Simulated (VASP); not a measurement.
Li, 2 atoms in the cell. The cell holds a sheet with vacuum, 2 atoms: a = 4.759 Å, b = 4.759 Å, c = 23.800 Å, α = 90.00°, β = 90.00°, γ = 120.00°. 

```yaml
Program: VASP 6.6.1
Task: density of states
Functional: PBE
Potentials_or_basis: VASP PAW PBE potentials, release 64 (Li_sv)
Cutoff: 520 eV
k_mesh: 12 × 12 × 1
Occupations: gaussian, width 0.1 eV
Spin: no spin polarisation
Dipole_correction: yes
k_mesh_for_the_DOS: 18 × 18 × 1
Occupations_for_the_DOS: tetrahedron
Further_INCAR_settings: ALGO = Normal; EDIFF = 1e-06
```

Potentials or basis: VASP PAW PBE potentials, release 64 (Li_sv).

Command:

```bash
$ cat potpaw_PBE.64/Li_sv/POTCAR > POTCAR
$ cp INCAR.step1 INCAR
$ cp KPOINTS.step1 KPOINTS
$ mpirun -np 1 vasp_std > vasp.out
$ cp INCAR.step2 INCAR
$ cp KPOINTS.step2 KPOINTS
$ mpirun -np 1 vasp_std > vasp.out
```

Hardware: 1 thread of AMD EPYC 7R43 64-Core Processor (Zen 3) (shared host).

Question: How long does it take, and how much memory?

Answer: It took 6.5 min on 1 thread of AMD EPYC 7R43 64-Core Processor (Zen 3) (shared host), peak memory 0.49 GiB. Counts: k points 37.
